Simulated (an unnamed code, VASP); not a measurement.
# One calculation of Lu3Au, two programs

```
CELL_PARAMETERS angstrom
-2.97923 2.97923 2.97923
2.97923 -2.97923 2.97923
2.97923 2.97923 -2.97923
ATOMIC_POSITIONS crystal
Lu 0.00000 0.50000 0.50000
Lu 0.50000 0.00000 0.50000
Lu 0.50000 0.50000 0.00000
Au 0.00000 0.00000 0.00000
```

Alike in both runs: task single point; functional PBE; k mesh 4 × 4 × 4; occupations gaussian, width 0.1 eV; no spin polarisation.

```csv
,VASP,unnamed code
version,VASP 6.6.1,unnamed code
potentials or method,"VASP PAW PBE potentials, release 64 (Lu, Au)","scalar-relativistic, plane waves, PAW"
plane-wave cutoff (eV),520,420
valence electrons in the cell,86,94
```

|  | VASP | unnamed code | unnamed code less VASP |
| --- | --- | --- | --- |
| gap on the k mesh at the Fermi level (eV) | none | none | - |
| pressure (GPa) | 2.1 | 2.0 | -0.10 |

A gap of «none» marks a metal or a gap that the smearing closes. VASP's potentials hold 86 valence electrons a cell and the unnamed code's 94, so a difference there can come from the potentials and not from the codes.

The k mesh is coarse, so the values compare programs but aren't converged. Neither program's run includes spin-orbit coupling.

Time and hardware:

- unnamed code: 2.3 s of wall time on 1 thread of an Intel Xeon Platinum 8488C (Sapphire Rapids), started by `dft run input.yaml --threads 1 --pin off --max-ram 2048MiB --backend cpu --events-out ev --progress --plain --runs-dir out`.

Each run was timed once on a host shared with other jobs, which can slow it. A run may also have computed things that aren't shown. The unnamed code was a development build. These times show the scale of the cost.
